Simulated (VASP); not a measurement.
# CoPtO2 (R-3m) in VASP: relaxation of cell and atoms with PBE

Aim: the relaxation of cell and atoms of CoPtO2 with PBE.

Everything below comes from runs of VASP 6.6.1. Logs are shortened: lines on timing, memory, paths and dates and some standing lists are left out, and cuts for length are marked.

## Step 1: The cell of the first run

It takes space group R-3m (No. 166, trigonal). The conventional cell has a = 2.825 Å, b = 2.825 Å, c = 17.818 Å, α = 90.00°, β = 90.00°, γ = 120.00°. Within 2.5 Å of Co (site symmetry -3m) lie 6 O at 1.90 Å. Within 2.6 Å of Pt (site symmetry -3m) lie 2 O at 2.00 Å. O (site symmetry 3m) has 3 Co at 1.90 Å and 1 Pt at 2.00 Å and 3 O at 2.53 Å within 2.6 Å.

## Step 2: Relaxation of cell and atoms, PBE, collinear spin, ferromagnetic start

Contents of INCAR:

```
SYSTEM = CoPtO2
PREC = Accurate
ENCUT = 600
EDIFF = 1E-6
ISMEAR = 0
SIGMA = 0.05
LREAL = .FALSE.
LASPH = .TRUE.
NELM = 150
ALGO = Normal
ISIF = 3
LWAVE = .FALSE.
LCHARG = .FALSE.
ISPIN = 2
MAGMOM = 3 2 0 0
LORBIT = 11
LMAXMIX = 4
GGA = PE
IBRION = 2
NSW = 80
EDIFFG = -0.03
```

Contents of KPOINTS:

```
Automatic mesh
0
G
  8 8 8
  0 0 0
```

Contents of POSCAR:

```
CoPtO2
1.0
    1.4122699173      0.8153744169      5.9393891094
   -1.4122699173      0.8153744169      5.9393891094
    0.0000000000     -1.6307488338      5.9393891094
Co Pt O
1 1 2
Direct
    0.5000000000      0.5000000000      0.5000000000
    0.0000000000      0.0000000000      0.0000000000
    0.8877559700      0.8877559700      0.8877559700
    0.1122440300      0.1122440300      0.1122440300
```

Potentials or basis: VASP PAW PBE potentials, release 64 (Co, Pt, O).

Run with:

```bash
> cat potpaw_PBE.64/Co/POTCAR potpaw_PBE.64/Pt/POTCAR potpaw_PBE.64/O/POTCAR > POTCAR
> mpirun -np 1 vasp_std > vasp.out
```

OUTCAR:

```text
SYSTEM = CoPtO2
   PREC = Accurate
   ENCUT = 600
   EDIFF = 1E-6
   ISMEAR = 0
   LREAL = .FALSE.
   LASPH = .TRUE.
   NELM = 150
   ISIF = 3
   ISPIN = 2
   LORBIT = 11
   GGA = PE
   IBRION = 2
   NSW = 80
   EDIFFG = -0.03

 ion  position               nearest neighbor table
   1  0.500  0.500  0.500-   4 1.90   3 1.90   4 1.90   4 1.90   3 1.90   3 1.90
   2  0.000  0.000  0.000-   3 2.00   4 2.00
   3  0.888  0.888  0.888-   1 1.90   1 1.90   1 1.90   2 2.00
   4  0.112  0.112  0.112-   1 1.90   1 1.90   1 1.90   2 2.00

  LATTYP: Found a trigonal (rhomboedric) cell.
 ALAT       =     6.1591951383
 COS(alpha) =     0.8948480128

  Lattice vectors:

 A1 = (   1.4122699173,   0.8153744169,   5.9393891094)
 A2 = (  -1.4122699173,   0.8153744169,   5.9393891094)
 A3 = (   0.0000000000,  -1.6307488338,   5.9393891094)

Analysis of symmetry for initial positions (statically):
=====================================================================
 Subroutine PRICEL returns:
 Original cell was already a primitive cell.

 Routine SETGRP: Setting up the symmetry group for a
 trigonal (rhombohedral) supercell.

 Subroutine GETGRP returns: Found 12 space group operations
 (whereof 12 operations were pure point group operations)
 out of a pool of 12 trial point group operations.

The static configuration has the point symmetry D_3d.

Analysis of symmetry for dynamics (positions and initial velocities):
=====================================================================
 Subroutine PRICEL returns:
 Original cell was already a primitive cell.

 Routine SETGRP: Setting up the symmetry group for a
 trigonal (rhombohedral) supercell.

 Subroutine GETGRP returns: Found 12 space group operations
 (whereof 12 operations were pure point group operations)
 out of a pool of 12 trial point group operations.

The dynamic configuration has the point symmetry D_3d.

Analysis of structural, dynamic, and magnetic symmetry:
=====================================================================
 Subroutine PRICEL returns:
 Original cell was already a primitive cell.

 Routine SETGRP: Setting up the symmetry group for a
 trigonal (rhombohedral) supercell.

 Subroutine GETGRP returns: Found 12 space group operations
 (whereof 12 operations were pure point group operations)
 out of a pool of 12 trial point group operations.

The overall configuration has the point symmetry D_3d.

 Subroutine INISYM returns: Found 12 space group operations
 (whereof 12 operations are pure point group operations),
 and found     1 'primitive' translations

----------------------------------------------------------------------------------------

                                     Primitive cell

  volume of cell :      41.0363

  direct lattice vectors                    reciprocal lattice vectors
     1.412269917  0.815374417  5.939389109     0.354039971  0.204405072  0.056122495
    -1.412269917  0.815374417  5.939389109    -0.354039971  0.204405072  0.056122495
     0.000000000 -1.630748834  5.939389109     0.000000000 -0.408810145  0.056122495

  length of vectors
     6.159195138  6.159195138  6.159195138     0.412644482  0.412644482  0.412644482

  position of ions in fractional coordinates (direct lattice)
     0.500000000  0.500000000  0.500000000
     0.000000000  0.000000000  0.000000000
     0.887755970  0.887755970  0.887755970
     0.112244030  0.112244030  0.112244030

  ion indices of the primitive-cell ions
   primitive index   ion index
                 1           1
                 2           2
                 3           3
                 4           4

----------------------------------------------------------------------------------------

 KPOINTS: Automatic mesh

Automatic generation of k-mesh.
 Grid dimensions read from file:
 generate k-points for:    8    8    8

 Generating k-lattice:

  Cartesian coordinates                     Fractional coordinates (reciprocal lattice)
     0.044254996  0.025550634  0.007015312     0.125000000 -0.000000000  0.000000000
    -0.044254996  0.025550634  0.007015312    -0.000000000  0.125000000  0.000000000
     0.000000000 -0.051101268  0.007015312     0.000000000  0.000000000  0.125000000

  Length of vectors
     0.051580560  0.051580560  0.051580560

  Shift w.r.t. Gamma in fractional coordinates (k-lattice)
     0.000000000  0.000000000  0.000000000

 Subroutine IBZKPT returns following result:
 ===========================================

 Found     65 irreducible k-points:

 Following reciprocal coordinates:
            Coordinates               Weight
  0.000000  0.000000  0.000000      1.000000
  0.125000  0.000000  0.000000      6.000000
  0.250000  0.000000  0.000000      6.000000
  0.375000  0.000000  0.000000      6.000000
  0.500000  0.000000  0.000000      3.000000
  0.125000  0.125000  0.000000      6.000000
[... 16 lines left out ...]
  0.250000  0.125000  0.125000      6.000000
  0.375000  0.125000  0.125000      6.000000
 [... further k-points ...]
   k-points           NKPTS =     65   k-points in BZ     NKDIM =     65   number of bands    NBANDS=     22
   number of dos      NEDOS =    301   number of ions     NIONS =      4
   total plane-waves  NPLWV = 125000
   dimension x,y,z NGX =    50 NGY =   50 NGZ =   50
   dimension x,y,z NGXF=   100 NGYF=  100 NGZF=  100
   ions per type =               1   1   2
   NGX,Y,Z   is equivalent  to a cutoff of  13.50, 13.50, 13.50 a.u.
   NGXF,Y,Z  is equivalent  to a cutoff of  26.99, 26.99, 26.99 a.u.
 SYSTEM =  CoPtO2
   PREC   = accura    normal or accurate (medium, high low for compatibility)
   ISTART =      0    job   : 0-new  1-cont  2-samecut
   ICHARG =      2    charge: 1-file 2-atom 10-const
   ISPIN  =      2    spin polarized calculation?
   LNONCOLLINEAR =      F non collinear calculations
   LSORBIT =      F    spin-orbit coupling
   LASPH  =      T    aspherical Exc in radial PAW
   ENCUT  =  600.0 eV  44.10 Ry    6.64 a.u.  12.30 12.30 12.30*2*pi/ulx,y,z
   NELM   =    150;   NELMIN=  2; NELMDL= -5     # of ELM steps
   EDIFF  = 0.1E-05   stopping-criterion for ELM
   LREAL  =      F    real-space projection
   EDIFFG = -.3E-01   stopping-criterion for IOM
   NSW    =     80    number of steps for IOM
   IBRION =      2    ionic relax: 0-MD 1-quasi-New 2-CG
   NFREE  =      1    steps in history (QN), initial steepest desc. (CG)
   ISIF   =      3    stress and relaxation
   ISYM   =      2    0-nonsym 1-usesym 2-fastsym
   POTIM  = 0.5000    time-step for ionic-motion
   TEBEG  =    0.0;   TEEND  =   0.0 temperature during run
   PSTRESS=    0.0 pullay stress
   NELECT =      31.0000    total number of electrons
   NUPDOWN=      -1.0000    fix difference up-down
   EMIN   =  10.00;   EMAX   =-10.00  energy-range for DOS
   EFERMI =   0.00;   METHOD = LEGACY
   ISMEAR =     0;   SIGMA  =   0.05  broadening in eV -4-tet -1-fermi 0-gaus
   EFERMI_NEDOS =   21; number of points for ismear=-14 and -15
   IALGO  =     38    algorithm
   IMIX   =      4    mixing-type and parameters
     AMIX     =   0.40;   BMIX     =  1.00
     AMIX_MAG =   1.60;   BMIX_MAG =  1.00
  volume/ion in A,a.u.               =      10.26        69.23
  Fermi-wavevector in a.u.,A,eV,Ry     =   1.490983  2.817550 30.246177  2.223031
  Thomas-Fermi vector in A             =   2.603696
   LORBIT       =     11    0 simple, 1 ext, 2 COOP (PROOUT), +10 PAW based schemes
   GGA     = PE    functional components
   LHFCALC =     F    Hartree Fock is set to
   AEXX    =    0.0000 exact exchange contribution
   IVDW    =     0    specifies the selected vdW correction
   LEPSILON=     F    determine dielectric tensor
   LRPA    =     F    only Hartree local field effects (RPA)
 conjugate gradient relaxation of ions
 spin polarized calculation
 Gauss-broadening in eV      SIGMA  =   0.05
  energy-cutoff  :      600.00
  volume of cell :       41.04
 maximum number of plane-waves:      1403
 NGX is ok and might be reduce to    50

--------------------------------------- Ionic step        1  -------------------------------------------

 number of electron      30.9999997 magnetization       0.4453264

 number of electron      30.9999997 magnetization      -0.0287610

 Free energy of the ion-electron system (eV)
  ---------------------------------------------------
  ext. energy  EPLUGINS =         0.00000000
  ---------------------------------------------------
  free energy    TOTEN  =       -26.42857819 eV

  energy without entropy =      -26.42543240  energy(sigma->0) =      -26.42700530

------------------------ aborting loop because EDIFF is reached ----------------------------------------

  FORCE on cell =-STRESS in cart. coord.  units (eV):
  Direction    XX          YY          ZZ          XY          YZ          ZX
  --------------------------------------------------------------------------------------
  -------------------------------------------------------------------------------------
  Total        1.4133847      1.4133847      1.5860374      0.0000000     -0.0000000      0.0000000
  in kB       55.1827272     55.1827272     61.9236007      0.0000000     -0.0000000      0.0000000
  external PRESSURE =      57.4296850 kB  Pullay stress =       0.0000000 kB
[... 213 lines left out ...]
  energy  without entropy=      -26.4419229859  energy(sigma->0) =      -26.44353308

--------------------------------------- Ionic step        7  -------------------------------------------

 number of electron      31.0000000 magnetization      -0.0240231

 Free energy of the ion-electron system (eV)
  ---------------------------------------------------
  ext. energy  EPLUGINS =         0.00000000
  ---------------------------------------------------
  free energy    TOTEN  =       -26.44521860 eV

  energy without entropy =      -26.44202536  energy(sigma->0) =      -26.44362198

 E-fermi :   8.0619     XC(G=0): -12.5477

 val. band max:        8.0385353967   @ k =   0.3750   0.2500   0.0000
 cond. band min:       8.3323983110   @ k =  -0.3750  -0.3750   0.1250
 fundamental gap:      0.2938629142
 Fermi energy:         8.0619020176

 spin component 1

 k-point     1 :       0.0000    0.0000    0.0000
  band No.  band energies     occupation
      1     -13.0276      1.00000
      2     -11.1984      1.00000
      3      -1.0715      1.00000
      4       1.5373      1.00000
      5       1.9937      1.00000
      6       1.9937      1.00000
[... 574 lines left out ...]
      6       2.3480      1.00000
[... 14 lines left out ...]
     21      18.8293      0.00000
     22      21.3597      0.00000

 [... further k-points ...]

 spin component 2

 k-point     1 :       0.0000    0.0000    0.0000
  band No.  band energies     occupation
      1     -13.0280      1.00000
      2     -11.1988      1.00000
      3      -1.0728      1.00000
      4       1.5237      1.00000
      5       1.9933      1.00000
      6       1.9933      1.00000
[... 574 lines left out ...]
      6       2.3477      1.00000
[... 14 lines left out ...]
     21      18.8283      0.00000
     22      21.3554      0.00000

 [... further k-points ...]

------------------------ aborting loop because EDIFF is reached ----------------------------------------

  FORCE on cell =-STRESS in cart. coord.  units (eV):
  Direction    XX          YY          ZZ          XY          YZ          ZX
  --------------------------------------------------------------------------------------
  -------------------------------------------------------------------------------------
  Total       -0.0185067     -0.0185067     -0.0326483     -0.0000000      0.0000000      0.0000000
  in kB       -0.7057527     -0.7057527     -1.2450426     -0.0000000      0.0000000      0.0000000
  external PRESSURE =      -0.8855160 kB  Pullay stress =       0.0000000 kB
[... 19 lines left out ...]
  FREE ENERGIE OF THE ION-ELECTRON SYSTEM (eV)
  ---------------------------------------------------
  free  energy   TOTEN  =       -26.4452185965 eV

  energy  without entropy=      -26.4420253616  energy(sigma->0) =      -26.44362198

 reached required accuracy - stopping structural energy minimisation

 total charge

# of ion       s       p       d       tot
------------------------------------------
    1        0.419   0.637   7.333   8.389
    2        0.644   0.552   7.978   9.174
    3        1.553   3.445   0.000   4.998
    4        1.553   3.445   0.000   4.998
--------------------------------------------------
tot          4.169   8.080  15.311  27.561

 magnetization (x)

# of ion       s       p       d       tot
------------------------------------------
    1       -0.000  -0.000   0.000   0.000
    2       -0.001  -0.001  -0.021  -0.023
    3       -0.000  -0.000   0.000  -0.000
    4       -0.000  -0.000   0.000  -0.000
--------------------------------------------------
tot         -0.001  -0.001  -0.021  -0.024
```

It took 57 min on 1 thread of AMD EPYC 7R43 (Zen 3), shared host; peak memory 0.53 GiB.

Results:

```yaml
Free_energy: -26.4452 eV
Relaxed_volume: 10.50 Å³/atom
Relaxed_cell: a = 6.197 Å, b = 6.197 Å, c = 6.197 Å, α = 26.59°, β = 26.59°, γ = 26.59°
Space_group_after_relaxing_to_0.1_Å: R-3m (No. 166)
Energy_gained_by_relaxing: 4.2 meV/atom
Ionic_steps: 7
Pressure_after_relaxing: -0.1 GPa
Largest_force_after_relaxing: 0.004 eV/Å
Net_moment: -0.02 μB per cell
Site_moments: Co +0.00; Pt -0.02; O -0.00 μB
Valence_electrons_inside_the_program's_atomic_spheres: Co 8.39; Pt 9.17; O 5.00
```

Forces in eV/Å, atoms in the order of the input:
```
Co   0.000  0.000  0.000
Pt   0.000  0.000  0.000
O    0.000  0.000 -0.004
O    0.000  0.000  0.004
```

The path:
```
step  energy change (eV)  largest force (eV/Å)  pressure (GPa)  volume (Å³)
   1              0.0000                0.0614            5.74        41.04
   2              0.0138                0.0792           -6.94        43.26
   3             -0.0162                0.0002            0.01        41.95
   4             -0.0162                0.0017            0.14        41.94
   5             -0.0166                0.0475            0.15        41.97
   6             -0.0166                0.0410            0.11        41.97
   7             -0.0166                0.0036           -0.09        42.01
```

Final structure:
```cif
data_structure
_symmetry_space_group_name_H-M 'P 1'
_symmetry_Int_Tables_number 1
_cell_length_a 6.1968
_cell_length_b 6.1968
_cell_length_c 6.1968
_cell_angle_alpha 26.585
_cell_angle_beta 26.585
_cell_angle_gamma 26.585
_cell_volume 42.01
loop_
_atom_site_label
_atom_site_type_symbol
_atom_site_fract_x
_atom_site_fract_y
_atom_site_fract_z
_atom_site_occupancy
Co1 Co 0.50000 0.50000 0.50000 1
Pt1 Pt 0.00000 0.00000 0.00000 1
O1 O 0.88773 0.88773 0.88773 1
O2 O 0.11227 0.11227 0.11227 1
```

Caveat: the moments typed at the start vanished in this run; spin-orbit coupling is left out, which moves the levels of the heavy elements; semilocal functionals often make such compounds metallic where correlation or magnetic order opens a gap, which also shifts bond lengths. With open d or f shells a metallic result of PBE can be an artefact of self-interaction; +U or a hybrid may open a gap.
